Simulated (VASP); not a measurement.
TeRh: single point with LDA

The system is TeRh.

```xyz
4
Lattice="3.9900 0.0000 0.0000 -1.9950 3.4554 0.0000 0.0000 0.0000 5.6600" Properties=species:S:1:pos:R:3 pbc="T T T"
Te    0.0000    2.3036    1.4150
Te    1.9950    1.1518    4.2450
Rh    0.0000    0.0000    0.0000
Rh    0.0000    0.0000    2.8300
```

```
Program                : VASP 6.6.1
Task                   : single point
Functional             : LDA
Potentials or basis    : VASP PAW LDA potentials, release 64 (Te, Rh_pv)
Cutoff                 : 500 eV
k mesh                 : 7 × 7 × 4
Occupations            : gaussian, width 0.1 eV
Spin                   : no spin polarisation
Dipole correction      : no
Further INCAR settings : ALGO = Normal; EDIFF = 1e-06; NBANDS = 29
```

```
Pressure               : -3.0 GPa
Band gap on the k mesh : zero (bands 21 and 22 overlap by 2.56 eV)
```

Stress tensor (GPa, compression positive):
```
-2.59  0.00  0.00
 0.00 -2.59  0.00
 0.00  0.00 -3.83
```

Levels at points of the mesh, in eV from the Fermi level:
```tsv
k point	band 18	band 19	band 20	band 21	band 22	band 23	band 24	band 25
(0.00, 0.00, 0.00)	-1.35	-1.03	-1.03	0.36	0.90	2.48	3.05	3.05
(0.00, 0.00, 0.50)	-2.52	-1.40	-1.40	1.67	1.67	1.67	1.67	4.92
```

Run time: 33 s on 1 thread of Intel Xeon 8481C (shared host), peak memory 0.18 GiB.

Caveat: the cell stands under tension; spin-orbit coupling is left out, which moves the levels of the heavy elements.
